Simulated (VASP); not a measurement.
# Al2PtBr2 (P1) in VASP: single point with PBE

Aim: the single point of Al2PtBr2 with PBE.

All numbers are computed with VASP 6.6.1; they aren't measurements. Logs are shortened: lines on timing, memory, paths and dates and some standing lists are left out, and cuts for length are marked.

### 1 The cell of the first run

The typed cell holds 5 atoms: a = 4.323 Å, b = 4.300 Å, c = 6.350 Å, α = 68.14°, β = 67.71°, γ = 88.12°.

### 2 Single point, PBE

File POSCAR:

```
Al2PtBr2
1.0
    0.0700900000      4.3214310000     -0.0700290000
    4.2992230000      0.0700900000     -0.0566490000
    2.2557220000      2.2836110000     -5.4788050000
Br Pt Al
2 1 2
Direct
    0.3754320000      0.3955410000      0.2319440000
    0.5809450000      0.6220020000      0.7767970000
    0.0051560000      0.9668280000      0.0065300000
    0.7587120000      0.2180170000      0.5153920000
    0.2419720000      0.7258630000      0.4843030000
```

File INCAR.step1:

```
SYSTEM = Al2PtBr2
PREC     = Accurate       ! precision mode
ENCUT    = 400            ! plane-wave cutoff, eV
EDIFF    = 1E-6           ! SCF threshold, eV
ISMEAR   = -1             ! smearing method
SIGMA    = 0.1            ! smearing width, eV
LREAL    = .False.        ! projectors in reciprocal space
LASPH    = .True.         ! aspherical terms in the spheres
NELM     = 120            ! most SCF steps
ALGO     = Normal         ! electronic algorithm
ISIF     = 2              ! what is computed and relaxed
LWAVE    = .False.        ! write WAVECAR
LCHARG   = .True.         ! write CHGCAR
LMAXMIX  = 4              ! l up to which the mixer works
GGA      = PE             ! functional
NBANDS   = 23             ! bands
GGA_COMPAT= .False.      
NEDOS    = 2001           ! points of the DOS
LORBIT   = 11             ! projections on sites
```

File KPOINTS.step1:

```
Automatic mesh
0
Gamma
  5 5 4
  0.5 0 0.5
```

File INCAR.step2:

```
SYSTEM = Al2PtBr2
PREC     = Accurate       ! precision mode
ENCUT    = 400            ! plane-wave cutoff, eV
EDIFF    = 1E-6           ! SCF threshold, eV
ISMEAR   = -5             ! smearing method
SIGMA    = 0.1            ! smearing width, eV
LREAL    = .False.        ! projectors in reciprocal space
LASPH    = .True.         ! aspherical terms in the spheres
NELM     = 120            ! most SCF steps
ALGO     = Normal         ! electronic algorithm
ISIF     = 2              ! what is computed and relaxed
LWAVE    = .False.        ! write WAVECAR
LCHARG   = .False.        ! write CHGCAR
LMAXMIX  = 4              ! l up to which the mixer works
GGA      = PE             ! functional
LORBIT   = 11             ! projections on sites
NBANDS   = 23             ! bands
NEDOS    = 1001           ! points of the DOS
ICHARG   = 11             ! starting density
GGA_COMPAT= .False.
```

File KPOINTS.step2:

```
regular mesh
0
Gamma
  8 8 6
  0 0 0
```

Potentials or basis: VASP PAW PBE potentials, release 64 (Br, Pt, Al).

Run with:

```
$ cat potpaw_PBE.64/Br/POTCAR potpaw_PBE.64/Pt/POTCAR potpaw_PBE.64/Al/POTCAR > POTCAR
$ cp INCAR.step1 INCAR
$ cp KPOINTS.step1 KPOINTS
$ mpirun -np 1 vasp_std > vasp.out
$ cp INCAR.step2 INCAR
$ cp KPOINTS.step2 KPOINTS
$ mpirun -np 1 vasp_std > vasp.out
```

OUTCAR:

```text
SYSTEM = Al2PtBr2
   PREC = Accurate
   ENCUT = 400
   EDIFF = 1E-6
   ISMEAR = -5
   LREAL = .False.
   LASPH = .True.
   NELM = 120
   ISIF = 2
   GGA = PE
   LORBIT = 11
   ICHARG = 11

 ion  position               nearest neighbor table
   1  0.375  0.396  0.232-   5 2.42   2 2.47   4 2.53   5 2.68   4 2.78   3 3.08
   2  0.581  0.622  0.777-   4 2.43   1 2.47   5 2.68   5 2.69   4 2.73   3 3.02
   3  0.005  0.967  0.007-   2 3.02   1 3.08   5 3.36   5 3.38   4 3.39
   4  0.759  0.218  0.515-   2 2.43   1 2.53   2 2.73   1 2.78   5 2.93   5 2.97   5 3.08   5 3.23
                             3 3.39
   5  0.242  0.726  0.484-   1 2.42   1 2.68   2 2.68   2 2.69   4 2.93   4 2.97   4 3.08   4 3.23
                             3 3.36   3 3.38

  LATTYP: Found a triclinic cell.
 ALAT       =     4.3001674527
 B/A-ratio  =     1.3945122434
 C/A-ratio  =     1.4251258813
 COS(alpha) =     0.0013285970
 COS(beta)  =     0.3389168308
 COS(gamma) =     0.6935110974

  Lattice vectors:

 A1 = (  -4.2992230000,  -0.0700900000,   0.0566490000)
 A2 = (  -4.2291330000,   4.2513410000,  -0.0133800000)
 A3 = (  -2.1135910000,  -2.1079100000,  -5.3521270000)

Analysis of symmetry for initial positions (statically):
=====================================================================
 Subroutine PRICEL returns:
 Original cell was already a primitive cell.

 Routine SETGRP: Setting up the symmetry group for a
 triclinic supercell.

 Subroutine GETGRP returns: Found  1 space group operations
 (whereof  1 operations were pure point group operations)
 out of a pool of  2 trial point group operations.

The static configuration has the point symmetry C_1 .

Analysis of symmetry for dynamics (positions and initial velocities):
=====================================================================
 Subroutine PRICEL returns:
 Original cell was already a primitive cell.

 Routine SETGRP: Setting up the symmetry group for a
 triclinic supercell.

 Subroutine GETGRP returns: Found  1 space group operations
 (whereof  1 operations were pure point group operations)
 out of a pool of  2 trial point group operations.

The dynamic configuration has the point symmetry C_1 .

 Subroutine INISYM returns: Found  1 space group operations
 (whereof  1 operations are pure point group operations),
 and found     1 'primitive' translations

----------------------------------------------------------------------------------------

                                     Primitive cell

  volume of cell :     100.5431

  direct lattice vectors                    reciprocal lattice vectors
     0.070090000  4.321431000 -0.070029000    -0.002532697  0.233002803  0.096074728
     4.299223000  0.070090000 -0.056649000     0.233893353 -0.002248225  0.095360998
     2.255722000  2.283611000 -5.478805000    -0.002386006 -0.002954950 -0.184735562

  length of vectors
     4.322566663  4.300167453  6.349839775     0.252045778  0.252596269  0.184774600

  position of ions in fractional coordinates (direct lattice)
     0.375432000  0.395541000  0.231944000
     0.580945000  0.622002000  0.776797000
     0.005156000  0.966828000  0.006530000
     0.758712000  0.218017000  0.515392000
     0.241972000  0.725863000  0.484303000

  ion indices of the primitive-cell ions
   primitive index   ion index
                 1           1
                 2           2
                 3           3
                 4           4
                 5           5

----------------------------------------------------------------------------------------

 KPOINTS: regular mesh

Automatic generation of k-mesh.
 Grid dimensions read from file:
 generate k-points for:    8    8    6

 Generating k-lattice:

  Cartesian coordinates                     Fractional coordinates (reciprocal lattice)
    -0.000316587  0.029125350  0.012009341     0.125000000  0.000000000  0.000000000
     0.029236669 -0.000281028  0.011920125     0.000000000  0.125000000  0.000000000
    -0.000397668 -0.000492492 -0.030789260     0.000000000  0.000000000  0.166666667

  Length of vectors
     0.031505722  0.031574534  0.030795767

  Shift w.r.t. Gamma in fractional coordinates (k-lattice)
     0.000000000  0.000000000  0.000000000

 TETIRR: Found   1152 inequivalent tetrahedra from     2304

 Subroutine IBZKPT returns following result:
 ===========================================

 Found    196 irreducible k-points:

 Following reciprocal coordinates:
            Coordinates               Weight
  0.000000  0.000000  0.000000      1.000000
  0.125000  0.000000 -0.000000      2.000000
  0.250000  0.000000 -0.000000      2.000000
  0.375000  0.000000  0.000000      2.000000
  0.500000  0.000000 -0.000000      1.000000
  0.000000  0.125000  0.000000      2.000000
[... 16 lines left out ...]
  0.125000  0.375000 -0.000000      2.000000
  0.250000  0.375000 -0.000000      2.000000
 [... further k-points ...]
   k-points           NKPTS =    196   k-points in BZ     NKDIM =    196   number of bands    NBANDS=     23
   number of dos      NEDOS =   1001   number of ions     NIONS =      5
   total plane-waves  NPLWV =  32928
   dimension x,y,z NGX =    28 NGY =   28 NGZ =   42
   dimension x,y,z NGXF=    56 NGYF=   56 NGZF=   84
   ions per type =               2   1   2
   NGX,Y,Z   is equivalent  to a cutoff of  10.77, 10.82, 11.00 a.u.
   NGXF,Y,Z  is equivalent  to a cutoff of  21.54, 21.65, 21.99 a.u.
 SYSTEM =  Al2PtBr2
   PREC   = accura    normal or accurate (medium, high low for compatibility)
   ISTART =      0    job   : 0-new  1-cont  2-samecut
   ICHARG =     11    charge: 1-file 2-atom 10-const
   ISPIN  =      1    spin polarized calculation?
   LNONCOLLINEAR =      F non collinear calculations
   LSORBIT =      F    spin-orbit coupling
   LASPH  =      T    aspherical Exc in radial PAW
   ENCUT  =  400.0 eV  29.40 Ry    5.42 a.u.   7.05  7.01 10.35*2*pi/ulx,y,z
   NELM   =    120;   NELMIN=  2; NELMDL=  0     # of ELM steps
   EDIFF  = 0.1E-05   stopping-criterion for ELM
   LREAL  =      F    real-space projection
   EDIFFG = 0.1E-04   stopping-criterion for IOM
   NSW    =      0    number of steps for IOM
   IBRION =     -1    ionic relax: 0-MD 1-quasi-New 2-CG
   NFREE  =      0    steps in history (QN), initial steepest desc. (CG)
   ISIF   =      2    stress and relaxation
   ISYM   =      2    0-nonsym 1-usesym 2-fastsym
   POTIM  = 0.5000    time-step for ionic-motion
   TEBEG  =    0.0;   TEEND  =   0.0 temperature during run
   PSTRESS=    0.0 pullay stress
   NELECT =      30.0000    total number of electrons
   NUPDOWN=      -1.0000    fix difference up-down
   EMIN   =  10.00;   EMAX   =-10.00  energy-range for DOS
   EFERMI =   0.00;   METHOD = LEGACY
   ISMEAR =    -5;   SIGMA  =   0.10  broadening in eV -4-tet -1-fermi 0-gaus
   EFERMI_NEDOS =   21; number of points for ismear=-14 and -15
   IALGO  =     38    algorithm
   IMIX   =      4    mixing-type and parameters
     AMIX     =   0.40;   BMIX     =  1.00
     AMIX_MAG =   1.60;   BMIX_MAG =  1.00
  volume/ion in A,a.u.               =      20.11       135.70
  Fermi-wavevector in a.u.,A,eV,Ry     =   1.093951  2.067268 16.282482  1.196729
  Thomas-Fermi vector in A             =   2.230246
   LORBIT       =     11    0 simple, 1 ext, 2 COOP (PROOUT), +10 PAW based schemes
   GGA     = PE    functional components
   LHFCALC =     F    Hartree Fock is set to
   AEXX    =    0.0000 exact exchange contribution
   IVDW    =     0    specifies the selected vdW correction
   LEPSILON=     F    determine dielectric tensor
   LRPA    =     F    only Hartree local field effects (RPA)
 non-spin polarized calculation
 Fermi weights with tetrahedron method with Bloechl corrections
  energy-cutoff  :      400.00
  volume of cell :      100.54
 maximum number of plane-waves:      1847

 number of electron      29.9999998 magnetization

 Free energy of the ion-electron system (eV)
  ---------------------------------------------------
  ext. energy  EPLUGINS =         0.00000000
  ---------------------------------------------------
  free energy    TOTEN  =       -11.77852028 eV

  energy without entropy =      -11.77852028  energy(sigma->0) =      -11.77852028

 E-fermi :   6.6704     XC(G=0): -10.2840

 val. band max:        6.7802440279   @ k =   0.1250   0.1250   0.1667
 cond. band min:       6.5639662294   @ k =   0.1250  -0.2500   0.1667
 fundamental gap:     -0.2162777985
 Fermi energy:         6.6703634153

 k-point     1 :       0.0000    0.0000    0.0000
  band No.  band energies     occupation
      1     -12.1095      2.00000
      2     -10.2635      2.00000
      3      -2.9573      2.00000
      4       0.3527      2.00000
      5       0.5148      2.00000
      6       0.5459      2.00000
[... 15 lines left out ...]
     22      11.5602      0.00000
     23      11.9012      0.00000

 k-point     2 :       0.1250    0.0000   -0.0000
  band No.  band energies     occupation
      1     -12.0771      2.00000
      2     -10.2838      2.00000
      3      -2.8695      2.00000
      4       0.0950      2.00000
      5       0.2837      2.00000
      6       0.5214      2.00000
[... 15 lines left out ...]
     22      11.2629      0.00000
     23      13.1048      0.00000
[... 544 lines left out ...]
     22      11.9603      0.00000
     23      12.8753      0.00000

 k-point    24 :       0.2500    0.3750   -0.0000
  band No.  band energies     occupation
      1     -11.8225      2.00000
      2     -10.3888      2.00000
      3      -2.0172      2.00000
      4      -1.5568      2.00000
      5      -0.8436      2.00000
      6       0.1661      2.00000
[... 15 lines left out ...]
     22      12.4844      0.00000
     23      12.9244      0.00000

 [... further k-points ...]

------------------------ aborting loop because EDIFF is reached ----------------------------------------

  FORCE on cell =-STRESS in cart. coord.  units (eV):
  Direction    XX          YY          ZZ          XY          YZ          ZX
  --------------------------------------------------------------------------------------
  -------------------------------------------------------------------------------------
  Total        7.6325532      4.1812297      7.9853385      0.2759400      0.5926348     -0.8266276
  in kB      121.6265045     66.6288649    127.2482198      4.3971675      9.4437722    -13.1725018
  external PRESSURE =     105.1678631 kB  Pullay stress =       0.0000000 kB

 VOLUME and BASIS-vectors are now :
 -----------------------------------------------------------------------------
  energy-cutoff  :      400.00
  volume of cell :      100.54
      direct lattice vectors                 reciprocal lattice vectors
     0.070090000  4.321431000 -0.070029000    -0.002532697  0.233002803  0.096074728
     4.299223000  0.070090000 -0.056649000     0.233893353 -0.002248225  0.095360998
     2.255722000  2.283611000 -5.478805000    -0.002386006 -0.002954950 -0.184735562

 POSITION                                       TOTAL-FORCE (eV/Angst)
 -----------------------------------------------------------------------------------
      2.25003      2.17980     -1.31947        -0.510639      0.760721     -2.163343
      4.46708      4.32801     -4.33184        -0.361446     -0.618793      2.383080
      4.17170      0.10496     -0.09091         0.199406     -0.117848     -0.153726
      2.15306      4.47096     -2.88921         0.487182     -0.360338      0.079792
      4.23006      2.20250     -2.71147         0.185498      0.336258     -0.145804
 -----------------------------------------------------------------------------------
    total drift:                               -0.000086     -0.000405      0.001056

  FREE ENERGIE OF THE ION-ELECTRON SYSTEM (eV)
  ---------------------------------------------------
  free  energy   TOTEN  =       -11.7785202824 eV

  energy  without entropy=      -11.7785202824  energy(sigma->0) =      -11.77852028

 total charge

# of ion       s       p       d       tot
------------------------------------------
    1        1.678   3.081   0.123   4.881
    2        1.677   3.074   0.115   4.866
    3        0.656   0.115   8.207   8.978
    4        0.505   0.236   0.000   0.742
    5        0.510   0.232   0.000   0.742
--------------------------------------------------
tot          5.026   6.738   8.445  20.209
```

Wall time 4.3 min (1 thread of Intel Xeon (Emerald Rapids), shared host); peak memory 0.41 GiB.

What came out:

```
Valence electrons inside the program's atomic spheres : Br 4.88, 4.87; Pt 8.98; Al 0.74
```

Levels at points of the mesh, in eV from the Fermi level:
```csv
k point,band 11,band 12,band 13,band 14,band 15,band 16,band 17,band 18,band 19,band 20
"(0.00, 0.00, 0.00)",-1.68,-1.45,-1.38,-1.15,-0.96,-0.34,1.11,2.51,2.68,2.89
"(0.50, 0.00, 0.00)",-1.66,-1.44,-1.25,-0.98,-0.33,0.87,1.14,2.15,2.18,3.20
"(0.00, 0.50, 0.00)",-1.68,-1.25,-1.22,-0.97,-0.27,1.03,1.15,1.62,2.35,3.58
"(0.50, 0.50, 0.00)",-1.21,-1.14,-1.02,-0.93,-0.62,0.74,0.86,2.72,3.94,4.79
"(0.00, 0.00, 0.50)",-1.53,-1.43,-1.36,-1.16,-0.34,-0.31,1.05,1.33,2.46,4.46
"(0.50, 0.00, 0.50)",-1.59,-1.36,-1.23,-0.96,-0.14,0.97,1.20,1.68,2.62,3.25
"(0.00, 0.50, 0.50)",-1.59,-1.23,-1.16,-0.93,-0.17,0.91,1.28,1.84,2.13,3.48
"(0.50, 0.50, 0.50)",-1.20,-1.15,-1.09,-1.03,-0.96,0.70,1.13,2.86,4.33,4.67
```

Caveat: spin-orbit coupling is left out, which moves the levels of the heavy elements.
